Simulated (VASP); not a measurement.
Here is a VASP 6.6.1 calculation.

File INCAR:

```
PREC     = Accurate       # precision mode
ENCUT    = 520            # plane-wave cutoff, eV
EDIFF    = 1E-6           # SCF threshold, eV
ISMEAR   = -1             # smearing method
SIGMA    = 0.01           # smearing width, eV
LREAL    = Auto         
LASPH    = True           # aspherical terms in the spheres
NELM     = 120            # most SCF steps
ALGO     = Normal         # electronic algorithm
ISIF     = 2              # what is computed and relaxed
LWAVE    = False          # write WAVECAR
LCHARG   = True           # write CHGCAR
GGA      = PE             # functional
LELF     = True           # ELF
LVHAR    = True         
NELECT   = 138.0        
NBANDS   = 92             # bands
GGA_COMPAT= False
```

Contents of KPOINTS:

```
regular mesh
0
Gamma
  1 1 1
```

File POSCAR:

```
Al16CuN16
1.0
    6.2595139128      0.0000000578      0.0000000000
   -3.1297570064      5.4208980350      0.0000000000
    0.0000000000      0.0000000000     10.0348065929
Al N Cu
16 16 1
Direct
    0.3464111620      0.1724679057      0.2378181640
    0.1754952575      0.3496940545      0.5068779551
    0.3341364154      0.1662627231      0.7498461640
    0.1669940842      0.3330725104      0.9964955639
    0.3335130784      0.6661550698      0.2467775713
    0.1740505436      0.8253818820      0.5071986610
    0.3338906996      0.6659916363      0.7539896638
    0.1667090935      0.8328921913      0.9964176864
    0.8280862242      0.1715621737      0.2379725651
    0.6673954018      0.3321691300      0.5021307277
    0.8340698291      0.1657494614      0.7498895765
    0.6668413568      0.3327728842      0.9901724828
    0.8271525140      0.6532479660      0.2378379003
    0.6500778311      0.8241965452      0.5068490327
    0.8336309614      0.6656279569      0.7498739919
    0.6665858024      0.8326907370      0.9965107962
    0.3428822946      0.1756181118      0.4382303944
    0.1693919505      0.3328983597      0.1869275542
    0.3310692874      0.1667856667      0.9380245340
    0.1693860434      0.3333965590      0.6915498968
    0.3315974997      0.6681061663      0.4373058534
    0.1687202291      0.8307815557      0.1863486410
    0.3322218862      0.6673584684      0.9401463583
    0.1691540646      0.8308293147      0.6917128666
    0.8284756303      0.1713861685      0.4382571906
    0.6684137423      0.3311282418      0.1792016194
    0.8330189835      0.1665757816      0.9382023238
    0.6685993528      0.3311331792      0.6901392342
    0.8238352202      0.6565567690      0.4381386693
    0.6666476972      0.8301503522      0.1869181883
    0.8327444378      0.6684416176      0.9380103417
    0.6665496941      0.8303430642      0.6915273730
    0.0012683052     -0.0013226093      0.3756095650
```

Potentials or basis: VASP PAW PBE potentials, release 64 (Al, N, Cu).

Run with:

```bash
$ cat potpaw_PBE.64/Al/POTCAR potpaw_PBE.64/N/POTCAR potpaw_PBE.64/Cu/POTCAR > POTCAR
$ mpirun -np 1 vasp_gam > vasp.out
```

**Question.** Predict the largest force.

**Answer.** 0.763 eV/Å.

Forces in eV/Å, atoms in the order of the input:
```
Al   0.072 -0.083 -0.493
Al  -0.086  0.102 -0.484
Al   0.096 -0.078 -0.427
Al  -0.128  0.021 -0.344
Al   0.141 -0.088 -0.391
Al  -0.040  0.031 -0.440
Al   0.117 -0.066 -0.497
Al  -0.158  0.087 -0.379
Al   0.173 -0.102 -0.480
Al  -0.170  0.095 -0.738
Al   0.131 -0.081 -0.420
Al  -0.126  0.068 -0.330
Al   0.105 -0.031 -0.491
Al  -0.135  0.025 -0.483
Al   0.113 -0.044 -0.432
Al  -0.085  0.089 -0.348
N    0.233 -0.200  0.563
N   -0.215  0.047  0.276
N    0.233 -0.087  0.408
N   -0.181  0.112  0.508
N    0.151 -0.084  0.529
N   -0.251  0.151  0.364
N    0.188 -0.102  0.560
N   -0.191  0.099  0.499
N    0.174 -0.108  0.492
N   -0.199  0.121  0.201
N    0.177 -0.098  0.390
N   -0.184  0.108  0.380
N    0.292 -0.076  0.561
N   -0.146  0.173  0.278
N    0.196 -0.148  0.413
N   -0.196  0.105  0.508
Cu  -0.101  0.041  0.248
```

Caveat: the k points lie up to 1.16 Å⁻¹ apart, too coarse for converged energies, forces and pressures; the cell carries a net charge on a neutralising background, which shifts energy and pressure.

Time and hardware: the PBE single point behind this (33 atoms in its input) needed 2.4 min of wall time on one MPI rank of Intel Xeon 8481C. The host was shared, so the time is rough.
